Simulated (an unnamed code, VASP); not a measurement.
## Al3Sb2P: VASP beside the unnamed code

Contents of POSCAR:

```
Al3Sb2P
1.0
   -2.1405233697      6.4222076820      3.0230404308
    2.1405233697     -6.4222076820      3.0230404308
    2.1405233697      6.4222076820     -3.0230404308
P Al Sb
1 3 2
Direct
    0.0028993382      0.0028993382      0.0000000000
    0.2165888353      0.7165888353      0.5000000000
    0.6142393793      0.7673189262      0.8469204531
    0.9203984731      0.7673189262      0.1530795469
    0.3332560039     -0.0020630129      0.3353190168
    0.6626179703     -0.0020630129      0.6646809832
```

Contents of INCAR.step1:

```
PREC = Accurate
ENCUT = 520
ISMEAR = 0
SIGMA = 0.01
LREAL = F
LASPH = T
NELM = 100
NBANDS = 21
GGA = PE
ALGO = Normal
EDIFF = 1E-4
LWAVE = T
LCHARG = F
```

File INCAR.step2:

```
PREC = Accurate
ENCUT = 520
EDIFF = 1E-6
ISMEAR = 0
SIGMA = 0.01
LREAL = F
LASPH = T
NELM = 100
ALGO = Normal
ISIF = 2
LWAVE = F
LCHARG = F
METAGGA = R2SCAN
LMIXTAU = T
NBANDS = 21
ISTART = 1
```

Contents of KPOINTS:

```
regular mesh
0
Gamma
  6 6 6
```

Input for the unnamed code:

```yaml
crystal:
  lattice:
    - [-2.1405233697, 6.422207682, 3.0230404308]
    - [2.1405233697, -6.422207682, 3.0230404308]
    - [2.1405233697, 6.422207682, -3.0230404308]
  atoms:
    - { symbol: P, position: [0.0028993382, 0.0028993382, 0.0] }
    - { symbol: Al, position: [0.2165888353, 0.7165888353, 0.5] }
    - { symbol: Sb, position: [0.3332560039, -0.0020630129, 0.3353190168] }
    - { symbol: Al, position: [0.6142393793, 0.7673189262, 0.8469204531] }
    - { symbol: Sb, position: [0.6626179703, -0.0020630129, 0.6646809832] }
    - { symbol: Al, position: [0.9203984731, 0.7673189262, 0.1530795469] }
kpoints:
  mp_grid: { grid: [6, 6, 6] }
hamiltonian:
  xc: r2scan
scf:
  occupations: { method: fixed }
  n_extra_bands: 5
output:
  forces: true
  stress: true
  eigenvalues: true
```

Alike in both runs: task single point; functional r2SCAN; k mesh 6 × 6 × 6; no spin polarisation.

|  | VASP | unnamed code |
| --- | --- | --- |
| version | VASP 6.6.1 | unnamed code |
| potentials or method | VASP PAW PBE potentials, release 64 (P, Al, Sb) | plane waves, PAW |
| plane-wave cutoff (eV) | 520 | 500 |
| occupations | gaussian, width 0.01 eV | fixed |
| valence electrons in the cell | 24 | 44 |

```csv
,VASP,unnamed code,unnamed code less VASP
gap on the k mesh at the Fermi level (eV),1.23,1.24,+0.010
pressure (GPa),-3.3,-3.4,-0.04
rms of the force components (eV/Å),0.034,0.035,+0.0005
```

VASP's potentials were made for PBE, not for r2SCAN. VASP's potentials hold 24 valence electrons a cell and the unnamed code's 44, so a difference there can come from the potentials and not from the codes.

Neither program's run includes spin-orbit coupling.

Time and hardware:

- unnamed code: 34 s of wall time on 2 threads of an Arm Neoverse N1, started by `dft run input.yaml --threads 2 --pin off --max-ram 3686MiB --backend cpu --events-out ev --progress --plain --runs-dir out`.

Each run was timed once on a shared host, so it is rough. A time includes anything else that the run computed. The unnamed code was a development build.
